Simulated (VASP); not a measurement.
Crystal: Ta.

```
Ta
1.0
     3.30000    0.00000    0.00000
     0.00000    3.30000    0.00000
     0.00000    0.00000    3.30000
Ta
2
Direct
  0.00000 0.00000 0.00000
  0.50000 0.50000 0.50000
```

- Program: VASP 6.6.1
- Task: relaxation of volume and atoms at fixed shape
- Functional: PBE
- Potentials or basis: VASP PAW PBE potentials, release 64 (Ta_pv)
- Cutoff: 600 eV
- k mesh: 12 × 12 × 12
- Occupations: fermi-dirac, width 0.1 eV
- Spin: no spin polarisation

At the start: pressure 3.8 GPa; volume 17.97 Å³/atom.

Task: Where does the relaxation end?

Result: Over 3 steps the energy falls by 4.0 meV/atom and the volume is 18.32 Å³/atom (+1.9 %); space group Im-3m (No. 229, to 0.1 Å) before and after.

The path:
```
step  energy change (eV)  largest force (eV/Å)  pressure (GPa)  volume (Å³)
   1              0.0000                0.0000            3.81        35.94
   2              0.0308                0.0000           -7.59        38.21
   3             -0.0080                0.0000           -0.04        36.63
```

Final structure:
```
Ta
1.0
     3.32115    0.00000    0.00000
     0.00000    3.32115    0.00000
     0.00000    0.00000    3.32115
Ta
2
Direct
  0.00000 0.00000 0.00000
  0.50000 0.50000 0.50000
```

Timing: the PBE cell relaxation behind this (2 atoms in its input) took 63 s (wall time) on one MPI rank of Intel Xeon 8481C. Command: `mpirun -np 1 vasp_std > vasp.out`. The host was shared with other jobs, which can slow a run.
